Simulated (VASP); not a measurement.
# B2Te (Fm-3m) in VASP: notebook

Runs on B2Te. Level: PBE. Tasks: single point, relaxation of cell and atoms.

Program: VASP 6.6.1. These are calculated values, not measurements. Logs are shortened: lines on timing, memory, paths and dates and some standing lists are left out, and cuts for length are marked.

**1. The cell of the first run**

Symmetry: Fm-3m, No. 225, cubic system. Conventional cell: a = 5.641 Å, b = 5.641 Å, c = 5.641 Å, α = 90.00°, β = 90.00°, γ = 90.00°. B (site symmetry -43m) has 4 Te at 2.44 Å and 6 B at 2.82 Å within 3.2 Å. Within 3.2 Å of Te (site symmetry m-3m) lie 8 B at 2.44 Å.

**2. Single point, PBE**

Input file INCAR:

```
SYSTEM = B2Te
PREC     = Accurate       ! precision mode
ENCUT    = 500            ! plane-wave cutoff, eV
EDIFF    = 1E-6           ! SCF threshold, eV
ISMEAR   = 0              ! smearing method
SIGMA    = 0.1            ! smearing width, eV
LREAL    = .FALSE.        ! projectors in reciprocal space
LASPH    = .TRUE.         ! aspherical terms in the spheres
NELM     = 120            ! most SCF steps
ALGO     = Normal         ! electronic algorithm
ISIF     = 2              ! what is computed and relaxed
LWAVE    = .FALSE.        ! write WAVECAR
LCHARG   = .TRUE.         ! write CHGCAR
GGA      = PE             ! functional
LELF     = .TRUE.         ! ELF
LVHAR    = .TRUE.       
NBANDS   = 13             ! bands
GGA_COMPAT= .FALSE.
```

Input file KPOINTS:

```
regular mesh
0
G
  6 6 6
  0 0 0
```

Input file POSCAR:

```
B2Te
1.0
    0.0000000000      2.8205588455      2.8205588455
    2.8205588455      0.0000000000      2.8205588455
    2.8205588455      2.8205588455      0.0000000000
B Te
2 1
Direct
    0.2500000000      0.2500000000      0.2500000000
    0.7500000000      0.7500000000      0.7500000000
    0.0000000000      0.0000000000      0.0000000000
```

Potentials or basis: VASP PAW PBE potentials, release 64 (B, Te).

On the command line:

```sh
$ cat potpaw_PBE.64/B/POTCAR potpaw_PBE.64/Te/POTCAR > POTCAR
$ mpirun -np 1 vasp_std > vasp.out
```

OUTCAR:

```text
SYSTEM = B2Te
   PREC = Accurate
   ENCUT = 500
   EDIFF = 1E-6
   ISMEAR = 0
   LREAL = .FALSE.
   LASPH = .TRUE.
   NELM = 120
   ISIF = 2
   GGA = PE

 ion  position               nearest neighbor table
   1  0.250  0.250  0.250-   3 2.44   3 2.44   3 2.44   3 2.44
   2  0.750  0.750  0.750-   3 2.44   3 2.44   3 2.44   3 2.44
   3  0.000  0.000  0.000-   1 2.44   2 2.44   2 2.44   2 2.44   2 2.44   1 2.44   1 2.44   1 2.44

  LATTYP: Found a face centered cubic cell.
 ALAT       =     5.6411176910

  Lattice vectors:

 A1 = (   0.0000000000,   2.8205588455,   2.8205588455)
 A2 = (   2.8205588455,   0.0000000000,   2.8205588455)
 A3 = (   2.8205588455,   2.8205588455,   0.0000000000)

Analysis of symmetry for initial positions (statically):
=====================================================================
 Subroutine PRICEL returns:
 Original cell was already a primitive cell.

 Routine SETGRP: Setting up the symmetry group for a
 face centered cubic supercell.

 Subroutine GETGRP returns: Found 48 space group operations
 (whereof 48 operations were pure point group operations)
 out of a pool of 48 trial point group operations.

The static configuration has the point symmetry O_h .

Analysis of symmetry for dynamics (positions and initial velocities):
=====================================================================
 Subroutine PRICEL returns:
 Original cell was already a primitive cell.

 Routine SETGRP: Setting up the symmetry group for a
 face centered cubic supercell.

 Subroutine GETGRP returns: Found 48 space group operations
 (whereof 48 operations were pure point group operations)
 out of a pool of 48 trial point group operations.

The dynamic configuration has the point symmetry O_h .

 Subroutine INISYM returns: Found 48 space group operations
 (whereof 48 operations are pure point group operations),
 and found     1 'primitive' translations

----------------------------------------------------------------------------------------

                                     Primitive cell

  volume of cell :      44.8782

  direct lattice vectors                    reciprocal lattice vectors
     0.000000000  2.820558845  2.820558845    -0.177269835  0.177269835  0.177269835
     2.820558845  0.000000000  2.820558845     0.177269835 -0.177269835  0.177269835
     2.820558845  2.820558845  0.000000000     0.177269835  0.177269835 -0.177269835

  length of vectors
     3.988872573  3.988872573  3.988872573     0.307040360  0.307040360  0.307040360

  position of ions in fractional coordinates (direct lattice)
     0.250000000  0.250000000  0.250000000
     0.750000000  0.750000000  0.750000000
     0.000000000  0.000000000  0.000000000

  ion indices of the primitive-cell ions
   primitive index   ion index
                 1           1
                 2           2
                 3           3

----------------------------------------------------------------------------------------

 KPOINTS: regular mesh

Automatic generation of k-mesh.
 Grid dimensions read from file:
 generate k-points for:    6    6    6

 Generating k-lattice:

  Cartesian coordinates                     Fractional coordinates (reciprocal lattice)
    -0.029544972  0.029544972  0.029544972     0.166666667  0.000000000  0.000000000
     0.029544972 -0.029544972  0.029544972     0.000000000  0.166666667  0.000000000
     0.029544972  0.029544972 -0.029544972     0.000000000  0.000000000  0.166666667

  Length of vectors
     0.051173393  0.051173393  0.051173393

  Shift w.r.t. Gamma in fractional coordinates (k-lattice)
     0.000000000  0.000000000  0.000000000

 Subroutine IBZKPT returns following result:
 ===========================================

 Found     16 irreducible k-points:

 Following reciprocal coordinates:
            Coordinates               Weight
  0.000000  0.000000  0.000000      1.000000
  0.166667  0.000000  0.000000      8.000000
  0.333333  0.000000  0.000000      8.000000
  0.500000  0.000000  0.000000      4.000000
  0.166667  0.166667  0.000000      6.000000
  0.333333  0.166667  0.000000     24.000000
[... 8 lines left out ...]
 -0.333333  0.333333  0.166667     24.000000
 -0.333333  0.500000  0.166667     12.000000
   k-points           NKPTS =     16   k-points in BZ     NKDIM =     16   number of bands    NBANDS=     13
   number of dos      NEDOS =    301   number of ions     NIONS =      3
   total plane-waves  NPLWV =  27000
   dimension x,y,z NGX =    30 NGY =   30 NGZ =   30
   dimension x,y,z NGXF=    60 NGYF=   60 NGZF=   60
   ions per type =               2   1
   NGX,Y,Z   is equivalent  to a cutoff of  12.50, 12.50, 12.50 a.u.
   NGXF,Y,Z  is equivalent  to a cutoff of  25.01, 25.01, 25.01 a.u.
 SYSTEM =  B2Te
   PREC   = accura    normal or accurate (medium, high low for compatibility)
   ISTART =      0    job   : 0-new  1-cont  2-samecut
   ICHARG =      2    charge: 1-file 2-atom 10-const
   ISPIN  =      1    spin polarized calculation?
   LNONCOLLINEAR =      F non collinear calculations
   LSORBIT =      F    spin-orbit coupling
   LASPH  =      T    aspherical Exc in radial PAW
   ENCUT  =  500.0 eV  36.75 Ry    6.06 a.u.   7.27  7.27  7.27*2*pi/ulx,y,z
   NELM   =    120;   NELMIN=  2; NELMDL= -5     # of ELM steps
   EDIFF  = 0.1E-05   stopping-criterion for ELM
   LREAL  =      F    real-space projection
   EDIFFG = 0.1E-04   stopping-criterion for IOM
   NSW    =      0    number of steps for IOM
   IBRION =     -1    ionic relax: 0-MD 1-quasi-New 2-CG
   NFREE  =      0    steps in history (QN), initial steepest desc. (CG)
   ISIF   =      2    stress and relaxation
   ISYM   =      2    0-nonsym 1-usesym 2-fastsym
   POTIM  = 0.5000    time-step for ionic-motion
   TEBEG  =    0.0;   TEEND  =   0.0 temperature during run
   PSTRESS=    0.0 pullay stress
   NELECT =      12.0000    total number of electrons
   NUPDOWN=      -1.0000    fix difference up-down
   EMIN   =  10.00;   EMAX   =-10.00  energy-range for DOS
   EFERMI =   0.00;   METHOD = LEGACY
   ISMEAR =     0;   SIGMA  =   0.10  broadening in eV -4-tet -1-fermi 0-gaus
   EFERMI_NEDOS =   21; number of points for ismear=-14 and -15
   IALGO  =     38    algorithm
   IMIX   =      4    mixing-type and parameters
     AMIX     =   0.40;   BMIX     =  1.00
     AMIX_MAG =   1.60;   BMIX_MAG =  1.00
  volume/ion in A,a.u.               =      14.96       100.95
  Fermi-wavevector in a.u.,A,eV,Ry     =   1.054687  1.993069 15.134628  1.112364
  Thomas-Fermi vector in A             =   2.189856
   LORBIT       =      0    0 simple, 1 ext, 2 COOP (PROOUT), +10 PAW based schemes
   GGA     = PE    functional components
   LHFCALC =     F    Hartree Fock is set to
   AEXX    =    0.0000 exact exchange contribution
   IVDW    =     0    specifies the selected vdW correction
   LEPSILON=     F    determine dielectric tensor
   LRPA    =     F    only Hartree local field effects (RPA)
 non-spin polarized calculation
 Gauss-broadening in eV      SIGMA  =   0.10
  energy-cutoff  :      500.00
  volume of cell :       44.88
 maximum number of plane-waves:      1158
 NGX is ok and might be reduce to    30

 number of electron      11.9999999 magnetization

 Free energy of the ion-electron system (eV)
  ---------------------------------------------------
  ext. energy  EPLUGINS =         0.00000000
  ---------------------------------------------------
  free energy    TOTEN  =       -10.43476505 eV

  energy without entropy =      -10.41845722  energy(sigma->0) =      -10.42661114

 E-fermi :   7.5740     XC(G=0): -10.4973

 val. band max:        7.5723671598   @ k =   0.5000   0.3333   0.0000
 cond. band min:       7.6267860531   @ k =  -0.3333   0.1667   0.0000
 fundamental gap:      0.0544188933
 Fermi energy:         7.5740128712

 k-point     1 :       0.0000    0.0000    0.0000
  band No.  band energies     occupation
      1      -7.7537      2.00000
      2       5.2657      2.00000
      3       5.2657      2.00000
      4       5.2657      2.00000
      5       5.4570      2.00000
      6       6.0623      2.00000
      7       6.0623      2.00000
      8       6.0623      2.00000
      9       6.8768      2.00000
     10      11.3047      0.00000
     11      11.3047      0.00000
     12      11.3047      0.00000
     13      15.3784      0.00000

 k-point     2 :       0.1667    0.0000    0.0000
  band No.  band energies     occupation
      1      -7.4449      2.00000
      2       2.1388      2.00000
      3       4.4485      2.00000
      4       4.4485      2.00000
      5       4.8432      2.00000
      6       6.8599      2.00000
      7       6.8599      2.00000
      8       7.3297      1.99945
      9       9.5824      0.00000
     10      11.1940      0.00000
     11      11.1940      0.00000
     12      11.6726      0.00000
     13      16.5704      0.00000

 k-point     3 :       0.3333    0.0000    0.0000
  band No.  band energies     occupation
      1      -6.6162      2.00000
      2      -0.7644      2.00000
      3       3.7343      2.00000
      4       3.7343      2.00000
      5       4.2965      2.00000
      6       7.1193      2.00000
      7       7.1193      2.00000
      8       8.1168      0.00000
      9      11.1576      0.00000
     10      12.2170      0.00000
     11      12.2170      0.00000
     12      14.6743      0.00000
     13      17.4072      0.00000
[... 177 lines left out ...]
 k-point    15 :      -0.3333    0.3333    0.1667
  band No.  band energies     occupation
      1      -5.3646      2.00000
      2      -1.4241      2.00000
      3      -0.2653      2.00000
      4       1.7674      2.00000
      5       6.4386      2.00000
      6       6.6352      2.00000
      7       9.7110      0.00000
      8      10.3257      0.00000
      9      11.0480      0.00000
     10      11.5812      0.00000
     11      14.7330      0.00000
     12      15.0211      0.00000
     13      17.1353      0.00000

 k-point    16 :      -0.3333    0.5000    0.1667
  band No.  band energies     occupation
      1      -5.0984      2.00000
      2      -1.5895      2.00000
      3      -0.2214      2.00000
      4       1.1851      2.00000
      5       5.1388      2.00000
      6       8.0725      0.00000
      7       8.6397      0.00000
      8      11.3291      0.00000
      9      11.8523      0.00000
     10      12.0778      0.00000
     11      14.9808      0.00000
     12      15.0529      0.00000
     13      17.7708      0.00000

------------------------ aborting loop because EDIFF is reached ----------------------------------------

  FORCE on cell =-STRESS in cart. coord.  units (eV):
  Direction    XX          YY          ZZ          XY          YZ          ZX
  --------------------------------------------------------------------------------------
  -------------------------------------------------------------------------------------
  Total        1.9140782      1.9140782      1.9140782      0.0000000      0.0000000     -0.0000000
  in kB       68.3336737     68.3336737     68.3336737      0.0000000      0.0000000     -0.0000000
  external PRESSURE =      68.3336737 kB  Pullay stress =       0.0000000 kB

 VOLUME and BASIS-vectors are now :
 -----------------------------------------------------------------------------
  energy-cutoff  :      500.00
  volume of cell :       44.88
      direct lattice vectors                 reciprocal lattice vectors
     0.000000000  2.820558845  2.820558845    -0.177269835  0.177269835  0.177269835
     2.820558845  0.000000000  2.820558845     0.177269835 -0.177269835  0.177269835
     2.820558845  2.820558845  0.000000000     0.177269835  0.177269835 -0.177269835

 POSITION                                       TOTAL-FORCE (eV/Angst)
 -----------------------------------------------------------------------------------
      1.41028      1.41028      1.41028        -0.000000     -0.000000     -0.000000
      4.23084      4.23084      4.23084         0.000000      0.000000      0.000000
      0.00000      0.00000      0.00000        -0.000000      0.000000     -0.000000
 -----------------------------------------------------------------------------------
    total drift:                               -0.000000      0.000000      0.000000

  FREE ENERGIE OF THE ION-ELECTRON SYSTEM (eV)
  ---------------------------------------------------
  free  energy   TOTEN  =       -10.4347650470 eV

  energy  without entropy=      -10.4184572240  energy(sigma->0) =      -10.42661114
```

Run time: 22 s. Hardware: 1 thread of Intel Xeon 8259CL, shared host; peak memory 0.17 GiB.

What came out:

```
Free energy            : -10.4348 eV
Pressure               : 6.8 GPa
Band gap on the k mesh : zero (bands 6 and 7 overlap by 2.67 eV)
```

Caveat: the cell stands under pressure; spin-orbit coupling is left out, which moves the levels of the heavy elements.

**3. Single point, PBE**

This run uses another cell than the first one, of 16.22 Å³/atom.

Input file INCAR:

```
ALGO = Normal ; EDIFF = 1E-6
ENCUT = 500 ; GGA = PE
GGA_COMPAT = False ; ISIF = 2
ISMEAR = 0 ; LASPH = True
LCHARG = False ; LREAL = False
LWAVE = False ; NBANDS = 13
NELM = 120 ; PREC = Accurate
SIGMA = 0.1
```

Input file KPOINTS:

```
k-points
0
Gamma
  6 6 6
```

Input file POSCAR:

```
B2Te
1.0
    0.0000000000      2.8977442993      2.8977442993
    2.8977442993      0.0000000000      2.8977442993
    2.8977442993      2.8977442993      0.0000000000
B Te
2 1
Direct
    0.2500000000      0.2500000000      0.2500000000
    0.7500000000      0.7500000000      0.7500000000
    0.0000000000      0.0000000000      0.0000000000
```

Potentials or basis: VASP PAW PBE potentials, release 64 (B, Te).

On the command line:

```sh
$ cat potpaw_PBE.64/B/POTCAR potpaw_PBE.64/Te/POTCAR > POTCAR
$ mpirun -np 1 vasp_std > vasp.out
```

It took 17 s on 1 thread of Intel Xeon 8259CL, shared host; peak memory 0.17 GiB.

It converged, with:

```
Free energy            : -10.5126 eV
Pressure               : 0.0 GPa
Band gap on the k mesh : zero (bands 6 and 7 overlap by 2.20 eV)
```

Levels at points of the mesh, in eV from the Fermi level:
```tsv
k point	band 3	band 4	band 5	band 6	band 7	band 8	band 9	band 10
(0.00, 0.00, 0.00)	-2.28	-2.28	-2.28	-1.44	-1.31	-1.31	-1.31	3.65
(0.50, 0.00, 0.00)	-3.86	-3.86	-3.70	-0.39	-0.39	0.52	4.21	5.53
(0.50, 0.50, 0.00)	-5.58	-5.58	-4.96	-0.97	3.36	3.36	4.28	5.74
```

Caveat: spin-orbit coupling is left out, which moves the levels of the heavy elements.

(Continued in part 2 of 2.)

The gap in the log of VASP goes by the Fermi energy; the results here count the filled bands.